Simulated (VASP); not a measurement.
# Y (P-1) in VASP: single point with r2SCAN

Aim: the single point of Y with r2SCAN.

Program: VASP 6.6.1. These are calculated values, not measurements. Logs are shortened: lines on timing, memory, paths and dates and some standing lists are left out, and cuts for length are marked.

### 1 The cell of the first run

The typed cell holds 2 atoms: a = 3.722 Å, b = 3.759 Å, c = 5.940 Å, α = 91.48°, β = 91.13°, γ = 58.52°.

### 2 Single point, r2SCAN

Input file POSCAR:

```
Y
1.0
    1.8095100000      3.2523420000     -0.0368400000
   -1.8470840000      3.2740360000     -0.0485250000
    0.0183760000     -0.0775020000      5.9391550000
Y
2
Direct
    0.3504120000      0.3512630000      0.2127890000
    0.6007560000      0.7063310000      0.7538220000
```

Input file INCAR.step1:

```
SYSTEM = Y
ALGO = Normal ; EDIFF = 1E-5
ENCUT = 550 ; GGA = PE
GGA_COMPAT = .False. ; ISMEAR = -1
LASPH = .True. ; LCHARG = .False.
LREAL = .False. ; LWAVE = .True.
NBANDS = 18 ; NELM = 120
PREC = Accurate ; SIGMA = 0.1
```

Input file INCAR.step2:

```
SYSTEM = Y
ALGO = Normal ; EDIFF = 1E-6
ENCUT = 550 ; GGA_COMPAT = .False.
ISIF = 2 ; ISMEAR = -1
ISTART = 1 ; LASPH = .True.
LCHARG = .False. ; LMIXTAU = .True.
LREAL = .False. ; LWAVE = .False.
METAGGA = R2SCAN ; NBANDS = 18
NELM = 120 ; PREC = Accurate
SIGMA = 0.1
```

Input file KPOINTS:

```
Automatic mesh
0
Gamma
  6 6 3
  0.5 0 0
```

Potentials or basis: VASP PAW PBE potentials, release 64 (Y_sv).

Run with:

```
$ cat potpaw_PBE.64/Y_sv/POTCAR > POTCAR
$ cp INCAR.step1 INCAR
$ mpirun -np 1 vasp_std > vasp.out
$ cp INCAR.step2 INCAR
$ mpirun -np 1 vasp_std > vasp.out
```

OUTCAR:

```text
SYSTEM = Y
   EDIFF = 1E-6
   ENCUT = 550
   ISIF = 2
   ISMEAR = -1
   ISTART = 1
   LASPH = .True.
   LREAL = .False.
   METAGGA = R2SCAN
   NELM = 120
   PREC = Accurate

 ion  position               nearest neighbor table
   1  0.350  0.351  0.213-   2 3.40   2 3.42   2 3.60   2 3.73   2 3.87   2 4.02
   2  0.601  0.706  0.754-   1 3.40   1 3.42   1 3.60   1 3.73   1 3.87   1 4.02

  LATTYP: Found a triclinic cell.
 ALAT       =     3.7594395471
 B/A-ratio  =     0.9726654671
 C/A-ratio  =     1.5799400427
 COS(alpha) =     0.0063663422
 COS(beta)  =     0.0257898064
 COS(gamma) =     0.4965157717

  Lattice vectors:

 A1 = (   1.8470840000,  -3.2740360000,   0.0485250000)
 A2 = (   3.6565940000,  -0.0216940000,   0.0116850000)
 A3 = (   0.0183760000,  -0.0775020000,   5.9391550000)

Analysis of symmetry for initial positions (statically):
=====================================================================
 Subroutine PRICEL returns:
 Original cell was already a primitive cell.

 Routine SETGRP: Setting up the symmetry group for a
 triclinic supercell.

 Subroutine GETGRP returns: Found  2 space group operations
 (whereof  1 operations were pure point group operations)
 out of a pool of  2 trial point group operations.

The static configuration has the point symmetry C_1 .
 The point group associated with its full space group is S_2 .

Analysis of symmetry for dynamics (positions and initial velocities):
=====================================================================
 Subroutine PRICEL returns:
 Original cell was already a primitive cell.

 Routine SETGRP: Setting up the symmetry group for a
 triclinic supercell.

 Subroutine GETGRP returns: Found  2 space group operations
 (whereof  1 operations were pure point group operations)
 out of a pool of  2 trial point group operations.

The dynamic configuration has the point symmetry C_1 .
 The point group associated with its full space group is S_2 .

 Subroutine INISYM returns: Found  2 space group operations
 (whereof  1 operations are pure point group operations),
 and found     1 'primitive' translations

----------------------------------------------------------------------------------------

                                     Primitive cell

  volume of cell :      70.8517

  direct lattice vectors                    reciprocal lattice vectors
     1.809510000  3.252342000 -0.036840000     0.274393320  0.154819418  0.001171305
    -1.847084000  3.274036000 -0.048525000    -0.272587600  0.151691914  0.002822876
     0.018376000 -0.077502000  5.939155000    -0.000525102  0.002199706  0.168404450

  length of vectors
     3.722017210  3.759439547  5.939689079     0.315058912  0.311965390  0.168419634

  position of ions in fractional coordinates (direct lattice)
     0.350412000  0.351263000  0.212789000
     0.600756000  0.706331000  0.753822000

  ion indices of the primitive-cell ions
   primitive index   ion index
                 1           1
                 2           2

----------------------------------------------------------------------------------------

 KPOINTS: Automatic mesh

Automatic generation of k-mesh.
 Grid dimensions read from file:
 generate k-points for:    6    6    3

 Generating k-lattice:

  Cartesian coordinates                     Fractional coordinates (reciprocal lattice)
     0.045732220  0.025803236  0.000195218     0.166666667 -0.000000000  0.000000000
    -0.045431267  0.025281986  0.000470479    -0.000000000  0.166666667  0.000000000
    -0.000175034  0.000733235  0.056134817     0.000000000  0.000000000  0.333333333

  Length of vectors
     0.052509819  0.051994232  0.056139878

  Shift w.r.t. Gamma in fractional coordinates (k-lattice)
     0.500000000  0.000000000  0.000000000

 Subroutine IBZKPT returns following result:
 ===========================================

 Found     54 irreducible k-points:

 Following reciprocal coordinates:
            Coordinates               Weight
  0.083333  0.000000  0.000000      2.000000
  0.250000 -0.000000  0.000000      2.000000
  0.416667 -0.000000  0.000000      2.000000
  0.083333  0.166667  0.000000      2.000000
  0.250000  0.166667  0.000000      2.000000
  0.416667  0.166667  0.000000      2.000000
[... 16 lines left out ...]
 -0.250000 -0.000000  0.333333      2.000000
 -0.083333  0.000000  0.333333      2.000000
 [... further k-points ...]
   k-points           NKPTS =     54   k-points in BZ     NKDIM =     54   number of bands    NBANDS=     18
   number of dos      NEDOS =    301   number of ions     NIONS =      2
   total plane-waves  NPLWV =  40320
   dimension x,y,z NGX =    28 NGY =   30 NGZ =   48
   dimension x,y,z NGXF=    56 NGYF=   60 NGZF=   96
   ions per type =               2
   NGX,Y,Z   is equivalent  to a cutoff of  12.51, 13.27, 13.43 a.u.
   NGXF,Y,Z  is equivalent  to a cutoff of  25.01, 26.53, 26.87 a.u.
 SYSTEM =  Y
   PREC   = accura    normal or accurate (medium, high low for compatibility)
   ISTART =      1    job   : 0-new  1-cont  2-samecut
   ICHARG =      0    charge: 1-file 2-atom 10-const
   ISPIN  =      1    spin polarized calculation?
   LNONCOLLINEAR =      F non collinear calculations
   LSORBIT =      F    spin-orbit coupling
   LASPH  =      T    aspherical Exc in radial PAW
   ENCUT  =  550.0 eV  40.42 Ry    6.36 a.u.   7.12  7.19 11.36*2*pi/ulx,y,z
   NELM   =    120;   NELMIN=  2; NELMDL=  0     # of ELM steps
   EDIFF  = 0.1E-05   stopping-criterion for ELM
   LREAL  =      F    real-space projection
   EDIFFG = 0.1E-04   stopping-criterion for IOM
   NSW    =      0    number of steps for IOM
   IBRION =     -1    ionic relax: 0-MD 1-quasi-New 2-CG
   NFREE  =      0    steps in history (QN), initial steepest desc. (CG)
   ISIF   =      2    stress and relaxation
   ISYM   =      2    0-nonsym 1-usesym 2-fastsym
   POTIM  = 0.5000    time-step for ionic-motion
   TEBEG  =    0.0;   TEEND  =   0.0 temperature during run
   PSTRESS=    0.0 pullay stress
   NELECT =      22.0000    total number of electrons
   NUPDOWN=      -1.0000    fix difference up-down
   EMIN   =  10.00;   EMAX   =-10.00  energy-range for DOS
   EFERMI =   0.00;   METHOD = LEGACY
   ISMEAR =    -1;   SIGMA  =   0.10  broadening in eV -4-tet -1-fermi 0-gaus
   EFERMI_NEDOS =   21; number of points for ismear=-14 and -15
   IALGO  =     38    algorithm
   IMIX   =      4    mixing-type and parameters
     AMIX     =   0.40;   BMIX     =  1.00
     AMIX_MAG =   1.60;   BMIX_MAG =  1.00
  volume/ion in A,a.u.               =      35.43       239.07
  Fermi-wavevector in a.u.,A,eV,Ry     =   1.108576  2.094905 16.720759  1.228941
  Thomas-Fermi vector in A             =   2.245105
   LORBIT       =      0    0 simple, 1 ext, 2 COOP (PROOUT), +10 PAW based schemes
   METAGGA = R2SCAN    functional components
   LHFCALC =     F    Hartree Fock is set to
   AEXX    =    0.0000 exact exchange contribution
   IVDW    =     0    specifies the selected vdW correction
   LEPSILON=     F    determine dielectric tensor
   LRPA    =     F    only Hartree local field effects (RPA)
 non-spin polarized calculation
  energy-cutoff  :      550.00
  volume of cell :       70.85
 maximum number of plane-waves:      2088
   NGX = 15   NGY = 15   NGZ = 23

 number of electron      22.0000001 magnetization

 Free energy of the ion-electron system (eV)
  ---------------------------------------------------
  ext. energy  EPLUGINS =         0.00000000
  ---------------------------------------------------
  free energy    TOTEN  =       -40.44950491 eV

  energy without entropy =      -40.30658714  energy(sigma->0) =      -40.37804603

 E-fermi :   2.6496     XC(G=0):  -9.7407

 val. band max:        2.6268908051   @ k =  -0.2500  -0.0000   0.3333
 cond. band min:       2.6574191762   @ k =   0.4167  -0.3333   0.3333
 fundamental gap:      0.0305283711
 Fermi energy:         2.6496225561

 k-point     1 :       0.0833    0.0000    0.0000
  band No.  band energies     occupation
      1     -41.6842      2.00000
      2     -41.6190      2.00000
      3     -21.2562      2.00000
      4     -20.8699      2.00000
      5     -20.8373      2.00000
      6     -20.7914      2.00000
[... 10 lines left out ...]
     17       5.6707      0.00000
     18       6.0603      0.00000

 k-point     2 :       0.2500   -0.0000    0.0000
  band No.  band energies     occupation
      1     -41.6650      2.00000
      2     -41.6105      2.00000
      3     -21.2009      2.00000
      4     -21.0016      2.00000
      5     -20.9173      2.00000
      6     -20.9118      2.00000
[... 10 lines left out ...]
     17       5.8274      0.00000
     18       6.3853      0.00000

 k-point     3 :       0.4167   -0.0000    0.0000
  band No.  band energies     occupation
      1     -41.6445      2.00000
      2     -41.6032      2.00000
      3     -21.1670      2.00000
      4     -21.1526      2.00000
      5     -21.0085      2.00000
      6     -20.9554      2.00000
[... 10 lines left out ...]
     17       7.3499      0.00000
     18       7.7259      0.00000

 k-point     4 :       0.0833    0.1667    0.0000
  band No.  band energies     occupation
      1     -41.6782      2.00000
      2     -41.6186      2.00000
      3     -21.2337      2.00000
      4     -20.9229      2.00000
      5     -20.8424      2.00000
      6     -20.7985      2.00000
[... 375 lines left out ...]
      4     -21.1347      2.00000
      5     -20.9682      2.00000
      6     -20.9356      2.00000
[... 10 lines left out ...]
     17       6.7125      0.00000
     18       7.6683      0.00000

 k-point    23 :      -0.2500   -0.0000    0.3333
  band No.  band energies     occupation
      1     -41.6573      2.00000
      2     -41.6183      2.00000
      3     -21.1489      2.00000
      4     -21.0031      2.00000
      5     -20.9285      2.00000
      6     -20.8951      2.00000
[... 10 lines left out ...]
     17       6.3657      0.00000
     18       6.6029      0.00000

 k-point    24 :      -0.0833    0.0000    0.3333
  band No.  band energies     occupation
      1     -41.6750      2.00000
      2     -41.6284      2.00000
      3     -21.1649      2.00000
      4     -20.8761      2.00000
      5     -20.8524      2.00000
      6     -20.8148      2.00000
[... 10 lines left out ...]
     17       6.2020      0.00000
     18       6.7596      0.00000

 [... further k-points ...]

------------------------ aborting loop because EDIFF is reached ----------------------------------------

  FORCE on cell =-STRESS in cart. coord.  units (eV):
  Direction    XX          YY          ZZ          XY          YZ          ZX
  --------------------------------------------------------------------------------------
  -------------------------------------------------------------------------------------
  Total       -0.6077822     -0.7508889     -0.6485378     -0.2241568      0.1607726     -0.1862448
  in kB      -13.7438361    -16.9799216    -14.6654460     -5.0688785      3.6355650     -4.2115722
  external PRESSURE =     -15.1297345 kB  Pullay stress =       0.0000000 kB

 VOLUME and BASIS-vectors are now :
 -----------------------------------------------------------------------------
  energy-cutoff  :      550.00
  volume of cell :       70.85
      direct lattice vectors                 reciprocal lattice vectors
     1.809510000  3.252342000 -0.036840000     0.274393320  0.154819418  0.001171305
    -1.847084000  3.274036000 -0.048525000    -0.272587600  0.151691914  0.002822876
     0.018376000 -0.077502000  5.939155000    -0.000525102  0.002199706  0.168404450

 POSITION                                       TOTAL-FORCE (eV/Angst)
 -----------------------------------------------------------------------------------
     -0.01083      2.27322      1.23383        -0.140503     -0.105269      0.684854
     -0.20373      4.20799      4.42066         0.140503      0.105269     -0.684854
 -----------------------------------------------------------------------------------
    total drift:                                0.000001      0.000002     -0.000001

  FREE ENERGIE OF THE ION-ELECTRON SYSTEM (eV)
  ---------------------------------------------------
  free  energy   TOTEN  =       -40.4495049091 eV

  energy  without entropy=      -40.3065871434  energy(sigma->0) =      -40.37804603
```

Wall time 8.4 min (1 thread of Intel Xeon 8481C, shared host); peak memory 0.25 GiB.

What came out:

| Item | Value |
| --- | --- |
| Free energy | -40.4495 eV |
| Pressure | -1.5 GPa |
| Largest force | 0.707 eV/Å |
| Band gap on the k mesh | zero (bands 11 and 12 overlap by 0.67 eV) |

Forces on the atoms (eV/Å):
```
Y   -0.141 -0.105  0.685
Y    0.141  0.105 -0.685
```

Stress tensor (GPa, compression positive):
```
-1.37 -0.51 -0.42
-0.51 -1.70  0.36
-0.42  0.36 -1.47
```

Levels at points of the mesh, in eV from the Fermi level:
```csv
k point,band 8,band 9,band 10,band 11,band 12,band 13,band 14,band 15
"(0.08, 0.00, 0.00)",-23.40,-4.61,-1.67,0.28,1.69,1.87,2.19,2.33
```

Caveat: the PAW data sets were made with another functional, which shifts forces and pressure a little.

The gap in the log of VASP goes by the Fermi energy; the results here count the filled bands.